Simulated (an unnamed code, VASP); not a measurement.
**CoSn3: VASP beside the unnamed code**

Contents of INCAR:

```
PREC     = Accurate       # precision mode
ENCUT    = 520            # plane-wave cutoff, eV
EDIFF    = 1E-6           # SCF threshold, eV
ISMEAR   = 0              # smearing method
SIGMA    = 0.1            # smearing width, eV
LREAL    = False          # projectors in reciprocal space
LASPH    = True           # aspherical terms in the spheres
NELM     = 60             # most SCF steps
ALGO     = Fast           # electronic algorithm
ISIF     = 2              # what is computed and relaxed
LWAVE    = False          # write WAVECAR
LCHARG   = False          # write CHGCAR
GGA      = PS             # functional
NBANDS   = 34             # bands
```

Contents of KPOINTS:

```
Automatic mesh
0
Gamma
  10 10 10
```

The input POSCAR:

```
CoSn3
1.0
    4.4555349651      0.0000000000      0.0000000000
    0.0000000000      4.4555349651      0.0000000000
    0.0000000000      0.0000000000      4.4555349651
Sn Co
3 1
Direct
    0.0000000000      0.5000000000      0.5000000000
    0.5000000000      0.0000000000      0.5000000000
    0.5000000000      0.5000000000      0.0000000000
    0.0000000000      0.0000000000      0.0000000000
```

Input for the unnamed code:

```yaml
crystal:
  lattice:
    - [4.4555349651, 0.0, 0.0]
    - [0.0, 4.4555349651, 0.0]
    - [0.0, 0.0, 4.4555349651]
  atoms:
    - { symbol: Sn, position: [0.0, 0.5, 0.5] }
    - { symbol: Sn, position: [0.5, 0.0, 0.5] }
    - { symbol: Sn, position: [0.5, 0.5, 0.0] }
    - { symbol: Co, position: [0.0, 0.0, 0.0] }
basis:
  ecutwfc: 420
kpoints:
  mp_grid: { grid: [10, 10, 10] }
hamiltonian:
  xc: pbesol
scf:
  occupations: { method: gaussian, width: 0.1 }
  lower_state_search: "off"
output:
  forces: true
  stress: true
  eigenvalues: true
```

Alike in both runs: task single point; functional PBEsol; k mesh 10 × 10 × 10; occupations gaussian, width 0.1 eV; no spin polarisation.

```csv
,VASP,unnamed code
version,VASP 6.6.1,unnamed code
potentials or method,"VASP PAW PBE potentials, release 64 (Sn_d, Co)","scalar-relativistic, plane waves, PAW"
plane-wave cutoff (eV),520,420
valence electrons in the cell,51,59
```

|  | VASP | unnamed code | unnamed code less VASP |
| --- | --- | --- | --- |
| gap on the k mesh at the Fermi level (eV) | none | none | - |
| pressure (GPa) | -3.8 | -3.9 | -0.09 |

VASP's potentials were made for PBE, not for PBEsol. A gap of «none» marks a metal or a gap that the smearing closes. VASP's potentials hold 51 valence electrons a cell and the unnamed code's 59, so a difference there can come from the potentials and not from the codes.

How long it took:

|  | VASP | unnamed code |
| --- | --- | --- |
| wall time | not given | 8 s |
| run on | 1 core | 1 thread |
| processor | AMD EPYC 9R45 (Zen 5) | Intel Xeon Platinum 8375C (Ice Lake) |
| launch command | `mpirun -np 1 vasp_std > vasp.out` | `dft run input.yaml --threads 1 --pin off --max-ram 2560MiB --backend cpu --events-out ev --progress --plain --runs-dir out` |

Each time is that of a single run on a shared host, so it is rough. A run may also have computed things that aren't shown. The unnamed code was a development build.
